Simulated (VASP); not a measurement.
A run of VASP 6.6.1:

File INCAR:

```
  ALGO = Normal
  DIPOL = 0.5 0.5 0.500
  EDIFF = 1E-6
  ENCUT = 520
  GGA_COMPAT = False
  IDIPOL = 3
  ISIF = 2
  ISMEAR = 0
  LASPH = True
  LCHARG = False
  LDIPOL = True
  LREAL = False
  LWAVE = False
  NBANDS = 16
  NELM = 120
  NELMDL = -8
  PREC = Accurate
  SIGMA = 0.02
```

Contents of KPOINTS:

```
k-points
0
Gamma
  12 12 1
```

POSCAR

```
GaN
1.0
    3.2820000000      0.0000000000      0.0000000000
   -1.6410000000      2.8422953752      0.0000000000
    0.0000000000      0.0000000000     28.0000000000
Ga N
1 1
Direct
    0.3333333333      0.6666666667      0.5178571429
    0.6666666667      0.3333333333      0.4821428571
```

Potentials or basis: VASP PAW LDA potentials, release 64 (Ga_d, N).

The run is started by

```sh
$ cat potpaw_LDA.64/Ga_d/POTCAR potpaw_LDA.64/N/POTCAR > POTCAR
$ mpirun -np 1 vasp_std > vasp.out
```

Hardware: 1 thread of Intel(R) Xeon(R) Processor (Emerald Rapids), on a shared host.

Problem. How long does it take, and how much memory?

Solution. Wall time 94 s on 1 thread of Intel(R) Xeon(R) Processor (Emerald Rapids), on a shared host, peak memory 0.3 GiB. Counts: scf iterations 26, k points 19.
